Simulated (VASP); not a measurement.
Input of a VASP 6.6.1 run:

INCAR

```
ALGO = Normal
EDIFF = 1E-8
ENCUT = 520
GGA = PE
ISIF = 2
ISMEAR = -1
ISPIN = 2
LASPH = True
LCHARG = False
LEFG = True
LORBIT = 11
LREAL = Auto
LWAVE = False
MAGMOM = 0.02 0 0.01 0.2 0 0.01 0 0 0 0 0 0.01 0.01 0 0 0.08 0.01 0.01 0.01 0 0 0.01 0.01 0 0 0.01 0 0 0.01 0.01 0
NBANDS = 90
NELECT = 131.0
NELM = 150
NUPDOWN = 1.0
PREC = Accurate
SIGMA = 0.01
```

The input KPOINTS:

```
Automatic mesh
0
Gamma
  2 2 2
  0.5 0.5 0.5
```

Contents of POSCAR:

```
CaB15N15
1.0
   -3.6241103844      3.6241103844     -3.6241103844
    3.6241103844      3.6241103844      3.6241103844
    3.6241103844     -3.6241103844     -3.6241103844
B Ca N
15 1 15
Direct
   -0.0304999421     -0.0069120929     -0.0163245672
    0.0085459925      0.2560651451      0.7610197758
    0.0065976567      0.5067113510      0.5031066529
   -0.0077140737      0.7135615081      0.2428878074
    0.2511777344      0.0074090313      0.7672137783
    0.2525571522      0.5066842962      0.2568862830
    0.2494003206      0.7512213178      0.0026381130
    0.5169401773      0.0074902455      0.5016603522
    0.5105946103      0.2559009740      0.2588807671
    0.4999294664      0.5011229065      0.0068664659
    0.4916624461      0.7472936747      0.7420210333
    0.7332979758     -0.0071669741      0.2199381053
    0.7468832165      0.2509691493     -0.0027817812
    0.7565563268      0.5012578596      0.7504157414
    0.7522191912      0.7511714009      0.4998054861
    0.1771885075      0.1484715426      0.4274147634
   -0.0074793816      0.2521366070      0.0007284505
    0.0104159600      0.5069736868      0.7571398811
   -0.0007452829      0.7521984159      0.5049556368
    0.2436482321     -0.0009833427      0.0140483791
    0.2559305410      0.2567628564      0.8012979128
    0.2491830472      0.5294309009      0.4995820744
    0.2544327485      0.7523181599      0.2497101918
    0.5020503157      0.0057633981      0.7524593170
    0.5511203425      0.2568765584      0.5064184443
    0.5066889441      0.5069112762      0.2607604108
    0.4929408405      0.7473151323     -0.0065157195
    0.7635939333     -0.0010482118      0.4940072477
    0.7505406232      0.2519098360      0.2428922895
    0.7454879312      0.4949141080     -0.0040597618
    0.7430694402      0.7473993488      0.7433285814
```

Potentials or basis: VASP PAW PBE potentials, release 64 (B, Ca_sv, N).

Command:

```bash
$ cat potpaw_PBE.64/B/POTCAR potpaw_PBE.64/Ca_sv/POTCAR potpaw_PBE.64/N/POTCAR > POTCAR
$ mpirun -np 1 vasp_std > vasp.out
```

Task: What does it give for the largest force?

Result: 0.187 eV/Å.

Forces on the atoms (eV/Å):
```
B    0.038 -0.066  0.064
B    0.074 -0.005  0.025
B    0.018 -0.072 -0.013
B   -0.076 -0.067  0.029
B   -0.002 -0.059 -0.146
B   -0.062  0.032 -0.023
B   -0.026  0.018  0.020
B   -0.059 -0.012 -0.135
B   -0.004  0.100  0.017
B    0.036  0.037 -0.017
B    0.024  0.016 -0.059
B   -0.068  0.052  0.068
B   -0.042 -0.055  0.016
B    0.037  0.033 -0.017
B    0.022 -0.031  0.028
Ca  -0.087 -0.090  0.138
N   -0.018  0.024 -0.034
N   -0.019 -0.016  0.006
N    0.046  0.132  0.035
N   -0.092  0.046  0.003
N   -0.044  0.109  0.074
N   -0.093 -0.088 -0.097
N    0.124  0.049  0.028
N    0.012  0.017  0.025
N    0.106 -0.053  0.079
N   -0.021 -0.023  0.005
N    0.042 -0.005 -0.008
N    0.044 -0.087 -0.006
N    0.056 -0.021 -0.007
N    0.039  0.044 -0.079
N   -0.004  0.042 -0.020
```

Caveat: the k points lie up to 0.61 Å⁻¹ apart; the cell carries a net charge on a neutralising background, which shifts energy and pressure; without QUAD_EFG the Cq values of the log hold for a quadrupole moment of 1 mb, not for the nuclei; the total moment is fixed, so each spin has its own Fermi level and the state may be an excited one.

Timing: the VASP run behind this (31 atoms in its input) needed 6.5 min on one MPI rank of Intel Xeon 8481C. The host was shared with other jobs, which can slow a run.
